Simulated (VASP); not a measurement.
A run of VASP 6.6.1 is set up as follows.

INCAR

```
ALGO     = Fast           # electronic algorithm
EDIFF    = 1E-6           # SCF threshold, eV
ENCUT    = 520            # plane-wave cutoff, eV
GGA      = PS             # functional
ISIF     = 2              # what is computed and relaxed
ISMEAR   = 0              # smearing method
LASPH    = T              # aspherical terms in the spheres
LCHARG   = T              # write CHGCAR
LELF     = T              # ELF
LREAL    = F              # projectors in reciprocal space
LVHAR    = T            
LWAVE    = F              # write WAVECAR
NBANDS   = 25             # bands
NELM     = 60             # most SCF steps
PREC     = Accurate       # precision mode
SIGMA    = 0.1            # smearing width, eV
```

The input KPOINTS:

```
k-points
0
Gamma
  16 16 16
```

The input POSCAR:

```
SiNi3
1.0
    3.3574083761      0.0000000000      0.0000000000
    0.0000000000      3.3574083761      0.0000000000
    0.0000000000      0.0000000000      3.5235481721
Si Ni
1 3
Direct
    0.0000000000      0.0000000000      0.0000000000
    0.0000000000      0.5000000000      0.5000000000
    0.5000000000      0.0000000000      0.5000000000
    0.5000000000      0.5000000000      0.0000000000
```

Potentials or basis: VASP PAW PBE potentials, release 64 (Si, Ni).

Command:

```sh
$ cat potpaw_PBE.64/Si/POTCAR potpaw_PBE.64/Ni/POTCAR > POTCAR
$ mpirun -np 1 vasp_std > vasp.out
```

(1) Estimate the band gap on the k mesh.

(2) What does it give for the pressure?

Answers

(1) zero (bands 17 and 18 overlap by 0.41 eV).

(2) 11.5 GPa.

Caveat: the cell differs from its parent crystal (biaxial strain in the a-b plane: -3.0 %); the stress differs along the axes, from 5 to 15 GPa; the PAW data sets were made with another functional, which shifts forces and pressure a little.

The PBEsol single point behind this (4 atoms in its input) took 5.5 min (wall time) on one MPI rank of virtual AMD Turin. The host was shared with other jobs, which can slow a run.
